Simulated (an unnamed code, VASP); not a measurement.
# Al4GeRu: VASP beside the unnamed code

```
CELL_PARAMETERS angstrom
3.49547 0.00000 0.00000
-1.74774 3.02717 0.00000
0.00000 0.00000 7.59657
ATOMIC_POSITIONS crystal
Al 0.33333 0.66667 0.74444
Al 0.33333 0.66667 0.25556
Al 0.66667 0.33333 0.74444
Al 0.66667 0.33333 0.25556
Ge 0.00000 0.00000 0.50000
Ru 0.00000 0.00000 0.00000
```

Change from the starting cell: species swapped into the HfTaB4 type (P6/mmm, No. 191).

Alike in both runs: task relaxation of cell and atoms; functional PBE; k mesh 6 × 6 × 2; occupations gaussian, width 0.1 eV; no spin polarisation.

|  | VASP | unnamed code |
| --- | --- | --- |
| version | VASP 6.6.1 | unnamed code |
| potentials or method | VASP PAW PBE potentials, release 64 (Al, Ge_d, Ru_pv), cutoff 600 eV | scalar-relativistic, plane waves, PAW |
| valence electrons in the cell | 40 | 42 |

```tsv
	VASP	unnamed code	unnamed code less VASP
gap on the k mesh at the Fermi level, each at its own relaxed structure (eV)	none	none	-
relaxed volume (Å³/atom)	15.85	15.94	+0.088
relaxed cell length with the largest relative difference (Å)	4.654	4.666	+0.0127
```

A gap of «none» marks a metal or a gap that the smearing closes. VASP's potentials hold 40 valence electrons a cell and the unnamed code's 42, so a difference there can come from the potentials and not from the codes.

The k mesh is coarse, so the values compare programs but aren't converged. Noted on VASP's run: the volume moved by over 15 %.

Time and hardware:

|  | VASP | unnamed code |
| --- | --- | --- |
| wall time | not given | 16 s |
| run on | 1 core | 1 thread |
| processor | Intel Xeon 6975P-C (Granite Rapids) | AMD EPYC 9R45 (Zen 5) |
| launch command | `mpirun -np 1 vasp_std > vasp.out` | `dft run input.yaml --threads 1 --pin off --max-ram 2560MiB --backend cpu --events-out ev --progress --plain --runs-dir out` |

Each time is that of a single run on a host shared with other jobs, which can slow it. The unnamed code's time covers its whole relaxation, of 21 steps. The unnamed code was a development build. These times show the scale of the cost.
